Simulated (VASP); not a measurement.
# InAsH2 in VASP: a series of runs

InAsH2 is run at these levels: PBE; tasks: single point.

Everything below comes from runs of VASP 6.6.1. Logs are shortened: lines on timing, memory, paths and dates and some standing lists are left out, and cuts for length are marked.

### Step 1. The cell of the first run

The cell holds a wire or tube with vacuum around it, 20 atoms: a = 18.400 Å, b = 18.900 Å, c = 4.498 Å, α = 90.00°, β = 90.00°, γ = 90.00°.

### Step 2. Single point, PBE

Input file INCAR:

```
SYSTEM = InAsH2
PREC     = Accurate       ! precision mode
ENCUT    = 520            ! plane-wave cutoff, eV
EDIFF    = 1E-6           ! SCF threshold, eV
ISMEAR   = 0              ! smearing method
SIGMA    = 0.05           ! smearing width, eV
LREAL    = Auto         
LASPH    = .TRUE.         ! aspherical terms in the spheres
NELM     = 60             ! most SCF steps
ALGO     = Normal         ! electronic algorithm
ISIF     = 2              ! what is computed and relaxed
LWAVE    = .FALSE.        ! write WAVECAR
LCHARG   = .FALSE.        ! write CHGCAR
GGA      = PE             ! functional
NBANDS   = 66             ! bands
```

Input file KPOINTS:

```
Automatic mesh
0
G
  1 1 12
  0 0 0
```

Input file POSCAR:

```
InAsH2
1.0
   18.4000000000      0.0000000000      0.0000000000
    0.0000000000     18.9000000000      0.0000000000
    0.0000000000      0.0000000000      4.4983184023
In As H
5 5 10
Direct
    0.5506961878      0.5334549936      0.0000000000
    0.4425059942      0.7178976510      0.5000000000
    0.4254110071      0.3737710899      0.5000000000
    0.6930008571      0.3747824999      0.5000000000
    0.3161564942      0.5389343904      0.0000000000
    0.5465739719      0.6115888785      0.5000000000
    0.5613936544      0.3098529893      0.5000000000
    0.6709189790      0.4506955141      0.0000000000
    0.4333759104      0.4514561609      0.0000000000
    0.3375558936      0.6158811918      0.5000000000
    0.6224788518      0.6444063741      0.5000000000
    0.5649401859      0.2554277738      0.2506266309
    0.5649401859      0.2554277738      0.7493733691
    0.4471344925      0.7574305567      0.8480052973
    0.4471344925      0.7574305567      0.1519947027
    0.3612408515      0.3061897759      0.5000000000
    0.7346304071      0.5023262536      0.0000000000
    0.7683819244      0.3195492285      0.5000000000
    0.2349682515      0.4913120295      0.0000000000
    0.2667989480      0.6582590451      0.5000000000
```

Potentials or basis: VASP PAW PBE potentials, release 64 (In_d, As, H).

On the command line:

```
cat potpaw_PBE.64/In_d/POTCAR potpaw_PBE.64/As/POTCAR potpaw_PBE.64/H/POTCAR > POTCAR
mpirun -np 1 vasp_std > vasp.out
```

OUTCAR:

```text
SYSTEM = InAsH2
   PREC = Accurate
   ENCUT = 520
   EDIFF = 1E-6
   ISMEAR = 0
   LREAL = Auto
   LASPH = .TRUE.
   NELM = 60
   ISIF = 2
   GGA = PE

 ion  position               nearest neighbor table
   1  0.551  0.533  0.000-   9 2.66   6 2.69   6 2.69   8 2.71
   2  0.443  0.718  0.500-  14 1.74  15 1.74  10 2.73   6 2.78
   3  0.425  0.374  0.500-  16 1.74   9 2.69   9 2.69   7 2.78
   4  0.693  0.375  0.500-  18 1.74   8 2.70   8 2.70   7 2.71
   5  0.316  0.539  0.000-  19 1.74  10 2.71  10 2.71   9 2.72
   6  0.547  0.612  0.500-  11 1.53   1 2.69   1 2.69   2 2.78
   7  0.561  0.310  0.500-  12 1.52  13 1.52   4 2.71   3 2.78
   8  0.671  0.451  0.000-  17 1.53   4 2.70   4 2.70   1 2.71
   9  0.433  0.451  0.000-   1 2.66   3 2.69   3 2.69   5 2.72
  10  0.338  0.616  0.500-  20 1.53   5 2.71   5 2.71   2 2.73
  11  0.622  0.644  0.500-   6 1.53
  12  0.565  0.255  0.251-   7 1.52
  13  0.565  0.255  0.749-   7 1.52
  14  0.447  0.757  0.848-   2 1.74
  15  0.447  0.757  0.152-   2 1.74
  16  0.361  0.306  0.500-   3 1.74
  17  0.735  0.502  0.000-   8 1.53
  18  0.768  0.320  0.500-   4 1.74
  19  0.235  0.491  0.000-   5 1.74
  20  0.267  0.658  0.500-  10 1.53

  LATTYP: Found a simple orthorhombic cell.
 ALAT       =     4.4983184023
 B/A-ratio  =     4.0904174303
 C/A-ratio  =     4.2015700779

  Lattice vectors:

 A1 = (   0.0000000000,   0.0000000000,   4.4983184023)
 A2 = (  18.4000000000,   0.0000000000,   0.0000000000)
 A3 = (   0.0000000000,  18.9000000000,   0.0000000000)

Analysis of symmetry for initial positions (statically):
=====================================================================
 Subroutine PRICEL returns:
 Original cell was already a primitive cell.

 Routine SETGRP: Setting up the symmetry group for a
 simple orthorhombic supercell.

 Subroutine GETGRP returns: Found  2 space group operations
 (whereof  2 operations were pure point group operations)
 out of a pool of  8 trial point group operations.

The static configuration has the point symmetry C_1h.

Analysis of symmetry for dynamics (positions and initial velocities):
=====================================================================
 Subroutine PRICEL returns:
 Original cell was already a primitive cell.

 Routine SETGRP: Setting up the symmetry group for a
 simple orthorhombic supercell.

 Subroutine GETGRP returns: Found  2 space group operations
 (whereof  2 operations were pure point group operations)
 out of a pool of  8 trial point group operations.

The dynamic configuration has the point symmetry C_1h.

 Subroutine INISYM returns: Found  2 space group operations
 (whereof  2 operations are pure point group operations),
 and found     1 'primitive' translations

----------------------------------------------------------------------------------------

                                     Primitive cell

  volume of cell :    1564.3352

  direct lattice vectors                    reciprocal lattice vectors
    18.400000000  0.000000000  0.000000000     0.054347826  0.000000000  0.000000000
     0.000000000 18.900000000  0.000000000     0.000000000  0.052910053  0.000000000
     0.000000000  0.000000000  4.498318402     0.000000000  0.000000000  0.222305295

  length of vectors
    18.400000000 18.900000000  4.498318402     0.054347826  0.052910053  0.222305295

  position of ions in fractional coordinates (direct lattice)
     0.550696188  0.533454994  0.000000000
     0.442505994  0.717897651  0.500000000
     0.425411007  0.373771090  0.500000000
     0.693000857  0.374782500  0.500000000
     0.316156494  0.538934390  0.000000000
     0.546573972  0.611588879  0.500000000
[... 12 lines left out ...]
     0.234968251  0.491312030  0.000000000
     0.266798948  0.658259045  0.500000000

  ion indices of the primitive-cell ions
   primitive index   ion index
                 1           1
                 2           2
                 3           3
                 4           4
                 5           5
                 6           6
[... 12 lines left out ...]
                19          19
                20          20

----------------------------------------------------------------------------------------

 KPOINTS: Automatic mesh

Automatic generation of k-mesh.
 Grid dimensions read from file:
 generate k-points for:    1    1   12

 Generating k-lattice:

  Cartesian coordinates                     Fractional coordinates (reciprocal lattice)
     0.054347826  0.000000000  0.000000000     1.000000000  0.000000000  0.000000000
     0.000000000  0.052910053  0.000000000     0.000000000  1.000000000  0.000000000
     0.000000000  0.000000000  0.018525441     0.000000000  0.000000000  0.083333333

  Length of vectors
     0.054347826  0.052910053  0.018525441

  Shift w.r.t. Gamma in fractional coordinates (k-lattice)
     0.000000000  0.000000000  0.000000000

 Subroutine IBZKPT returns following result:
 ===========================================

 Found      7 irreducible k-points:

 Following reciprocal coordinates:
            Coordinates               Weight
  0.000000  0.000000  0.000000      1.000000
  0.000000  0.000000  0.083333      2.000000
  0.000000  0.000000  0.166667      2.000000
  0.000000  0.000000  0.250000      2.000000
  0.000000  0.000000  0.333333      2.000000
  0.000000  0.000000  0.416667      2.000000
  0.000000  0.000000  0.500000      1.000000
   k-points           NKPTS =      7   k-points in BZ     NKDIM =      7   number of bands    NBANDS=     66
   number of dos      NEDOS =    301   number of ions     NIONS =     20
   total plane-waves  NPLWV = 725760
   dimension x,y,z NGX =   140 NGY =  144 NGZ =   36
   dimension x,y,z NGXF=   280 NGYF=  288 NGZF=   72
   ions per type =               5   5  10
   NGX,Y,Z   is equivalent  to a cutoff of  12.65, 12.67, 13.30 a.u.
   NGXF,Y,Z  is equivalent  to a cutoff of  25.30, 25.33, 26.61 a.u.
 SYSTEM =  InAsH2
   PREC   = accura    normal or accurate (medium, high low for compatibility)
   ISTART =      0    job   : 0-new  1-cont  2-samecut
   ICHARG =      2    charge: 1-file 2-atom 10-const
   ISPIN  =      1    spin polarized calculation?
   LNONCOLLINEAR =      F non collinear calculations
   LSORBIT =      F    spin-orbit coupling
   LASPH  =      T    aspherical Exc in radial PAW
   ENCUT  =  520.0 eV  38.22 Ry    6.18 a.u.  34.21 35.14  8.36*2*pi/ulx,y,z
   NELM   =     60;   NELMIN=  2; NELMDL= -5     # of ELM steps
   EDIFF  = 0.1E-05   stopping-criterion for ELM
   LREAL  =      T    real-space projection
   EDIFFG = 0.1E-04   stopping-criterion for IOM
   NSW    =      0    number of steps for IOM
   IBRION =     -1    ionic relax: 0-MD 1-quasi-New 2-CG
   NFREE  =      0    steps in history (QN), initial steepest desc. (CG)
   ISIF   =      2    stress and relaxation
   ISYM   =      2    0-nonsym 1-usesym 2-fastsym
   POTIM  = 0.5000    time-step for ionic-motion
   TEBEG  =    0.0;   TEEND  =   0.0 temperature during run
   PSTRESS=    0.0 pullay stress
   NELECT =     100.0000    total number of electrons
   NUPDOWN=      -1.0000    fix difference up-down
   EMIN   =  10.00;   EMAX   =-10.00  energy-range for DOS
   EFERMI =   0.00;   METHOD = LEGACY
   ISMEAR =     0;   SIGMA  =   0.05  broadening in eV -4-tet -1-fermi 0-gaus
   EFERMI_NEDOS =   21; number of points for ismear=-14 and -15
   IALGO  =     38    algorithm
   IMIX   =      4    mixing-type and parameters
     AMIX     =   0.40;   BMIX     =  1.00
     AMIX_MAG =   1.60;   BMIX_MAG =  1.00
  volume/ion in A,a.u.               =      78.22       527.83
  Fermi-wavevector in a.u.,A,eV,Ry     =   0.654583  1.236983  5.829814  0.428479
  Thomas-Fermi vector in A             =   1.725188
   LORBIT       =      0    0 simple, 1 ext, 2 COOP (PROOUT), +10 PAW based schemes
   GGA     = PE    functional components
   LHFCALC =     F    Hartree Fock is set to
   AEXX    =    0.0000 exact exchange contribution
   IVDW    =     0    specifies the selected vdW correction
   LEPSILON=     F    determine dielectric tensor
   LRPA    =     F    only Hartree local field effects (RPA)
 non-spin polarized calculation
 Gauss-broadening in eV      SIGMA  =   0.05
  energy-cutoff  :      520.00
  volume of cell :     1564.34
 maximum number of plane-waves:     42179
 NGX is ok and might be reduce to   140

 number of electron     100.0000025 magnetization

 Free energy of the ion-electron system (eV)
  ---------------------------------------------------
  ext. energy  EPLUGINS =         0.00000000
  ---------------------------------------------------
  free energy    TOTEN  =       -67.88792811 eV

  energy without entropy =      -67.88792811  energy(sigma->0) =      -67.88792811

 E-fermi :  -2.2735     XC(G=0):  -2.5892

 val. band max:       -2.4956086880   @ k =   0.0000   0.0000   0.0000
 cond. band min:      -1.9941005905   @ k =   0.0000   0.0000   0.0000
 fundamental gap:      0.5015080975
 Fermi energy:        -2.2735140840

 k-point     1 :       0.0000    0.0000    0.0000
  band No.  band energies     occupation
      1     -17.5941      2.00000
      2     -17.5239      2.00000
      3     -17.4900      2.00000
      4     -17.4253      2.00000
      5     -17.4116      2.00000
      6     -17.4073      2.00000
[... 54 lines left out ...]
     61       1.0038      0.00000
     62       1.0740      0.00000

 k-point     2 :       0.0000    0.0000    0.0833
  band No.  band energies     occupation
      1     -17.5920      2.00000
      2     -17.5240      2.00000
      3     -17.4920      2.00000
      4     -17.4242      2.00000
      5     -17.4128      2.00000
      6     -17.4074      2.00000
[... 54 lines left out ...]
     61       0.9827      0.00000
     62       0.9920      0.00000

 k-point     3 :       0.0000    0.0000    0.1667
  band No.  band energies     occupation
      1     -17.5865      2.00000
      2     -17.5251      2.00000
      3     -17.4963      2.00000
      4     -17.4220      2.00000
      5     -17.4159      2.00000
      6     -17.4069      2.00000
[... 249 lines left out ...]
     61       1.3583      0.00000
     62       1.4188      0.00000

 k-point     7 :       0.0000    0.0000    0.5000
  band No.  band energies     occupation
      1     -17.5660      2.00000
      2     -17.5450      2.00000
      3     -17.4957      2.00000
      4     -17.4309      2.00000
      5     -17.4203      2.00000
      6     -17.4028      2.00000
[... 54 lines left out ...]
     61       1.3557      0.00000
     62       1.4927      0.00000
 [bands above 62 left out]

------------------------ aborting loop because EDIFF is reached ----------------------------------------

  FORCE on cell =-STRESS in cart. coord.  units (eV):
  Direction    XX          YY          ZZ          XY          YZ          ZX
  --------------------------------------------------------------------------------------
  -------------------------------------------------------------------------------------
  Total        0.0572434      0.0324498      0.0995932      0.0197731      0.0000000      0.0000000
  in kB        0.0586282      0.0332347      0.1020024      0.0202514      0.0000000      0.0000000
  external PRESSURE =       0.0646218 kB  Pullay stress =       0.0000000 kB

 VOLUME and BASIS-vectors are now :
 -----------------------------------------------------------------------------
  energy-cutoff  :      520.00
  volume of cell :     1564.34
      direct lattice vectors                 reciprocal lattice vectors
    18.400000000  0.000000000  0.000000000     0.054347826  0.000000000  0.000000000
     0.000000000 18.900000000  0.000000000     0.000000000  0.052910053  0.000000000
     0.000000000  0.000000000  4.498318402     0.000000000  0.000000000  0.222305295

 POSITION                                       TOTAL-FORCE (eV/Angst)
 -----------------------------------------------------------------------------------
     10.13281     10.08230      0.00000         0.000846      0.000837      0.000000
      8.14211     13.56827      2.24916         0.011221      0.013346      0.000000
      7.82756      7.06427      2.24916        -0.007420     -0.000199      0.000000
     12.75122      7.08339      2.24916         0.012338     -0.008257      0.000000
      5.81728     10.18586      0.00000        -0.017983     -0.009674      0.000000
     10.05696     11.55903      2.24916        -0.071600     -0.036154      0.000000
[... 12 lines left out ...]
      4.32342      9.28580      0.00000         0.007131     -0.001146      0.000000
      4.90910     12.44110      2.24916        -0.066242      0.044392      0.000000
 -----------------------------------------------------------------------------------
    total drift:                                0.041896      0.018314     -0.000001

  FREE ENERGIE OF THE ION-ELECTRON SYSTEM (eV)
  ---------------------------------------------------
  free  energy   TOTEN  =       -67.8879281146 eV

  energy  without entropy=      -67.8879281146  energy(sigma->0) =      -67.88792811
```

Wall time 46 min (1 thread of Intel Xeon Platinum 8488C (Sapphire Rapids), shared host); peak memory 1.6 GiB.

What came out:

```yaml
Free_energy: -67.8879 eV
Largest_force: 0.113 eV/Å
Band_gap_on_the_k_mesh: 0.50 eV
```

Forces on the atoms (eV/Å):
```
In   0.001  0.001  0.000
In   0.011  0.013  0.000
In  -0.007  0.000  0.000
In   0.012 -0.008  0.000
In  -0.018 -0.010  0.000
As  -0.072 -0.036  0.000
As  -0.003  0.113  0.000
As  -0.057 -0.043  0.000
As   0.003  0.005  0.000
As   0.072 -0.044  0.000
H    0.068  0.032  0.000
H   -0.001 -0.058 -0.056
H   -0.001 -0.058  0.056
H   -0.001 -0.006  0.000
H   -0.001 -0.006  0.000
H    0.007  0.006  0.000
H    0.055  0.049  0.000
H   -0.010  0.006  0.000
H    0.007 -0.001  0.000
H   -0.066  0.044  0.000
```

Levels at points of the mesh, in eV from the valence-band top:
```tsv
k point	band 47	band 48	band 49	band 50	band 51	band 52	band 53	band 54
(0.00, 0.00, 0.00)	-1.57	-1.49	-1.30	0.00	0.50	0.83	1.10	1.25
(0.00, 0.00, 0.50)	-2.18	-2.00	-1.99	-1.57	1.56	1.93	1.99	2.29
```

Caveat: spin-orbit coupling is left out, which moves the levels of the heavy elements.

### Step 3. Single point, PBE

INCAR is that of step 2.

KPOINTS is that of step 2.

POSCAR is that of step 2.

Potentials or basis: VASP PAW PBE potentials, release 64 (In_d, As, H).

On the command line:

```
cat potpaw_PBE.64/In_d/POTCAR potpaw_PBE.64/As/POTCAR potpaw_PBE.64/H/POTCAR > POTCAR
mpirun -np 1 vasp_std > vasp.out
```

It took 17 min on 1 thread of AMD EPYC 9R45 (Zen 5), shared host; peak memory 1.6 GiB.

The run converged. Its results:

| Property | Result |
| --- | --- |
| Free energy | -67.8879 eV |
| Largest force | 0.113 eV/Å |
| Band gap on the k mesh | 0.50 eV |

Forces in eV/Å, atoms in the order of the input:
```
In   0.001  0.001  0.000
In   0.011  0.013  0.000
In  -0.007  0.000  0.000
In   0.012 -0.008  0.000
In  -0.018 -0.010  0.000
As  -0.072 -0.036  0.000
As  -0.003  0.113  0.000
As  -0.057 -0.043  0.000
As   0.003  0.005  0.000
As   0.072 -0.044  0.000
H    0.068  0.032  0.000
H   -0.001 -0.058 -0.056
H   -0.001 -0.058  0.056
H   -0.001 -0.006  0.000
H   -0.001 -0.006  0.000
H    0.007  0.006  0.000
H    0.055  0.049  0.000
H   -0.010  0.006  0.000
H    0.007 -0.001  0.000
H   -0.066  0.044  0.000
```

Levels at points of the mesh, in eV from the valence-band top:
```
           k point  band 46  band 47  band 48  band 49  band 50  band 51  band 52  band 53  band 54  band 55
(0.00, 0.00, 0.00)    -1.69    -1.57    -1.49    -1.30     0.00     0.50     0.83     1.10     1.25     1.99
(0.00, 0.00, 0.50)    -2.45    -2.18    -2.00    -1.99    -1.57     1.56     1.93     1.99     2.29     2.37
```

Caveat: spin-orbit coupling is left out, which moves the levels of the heavy elements.
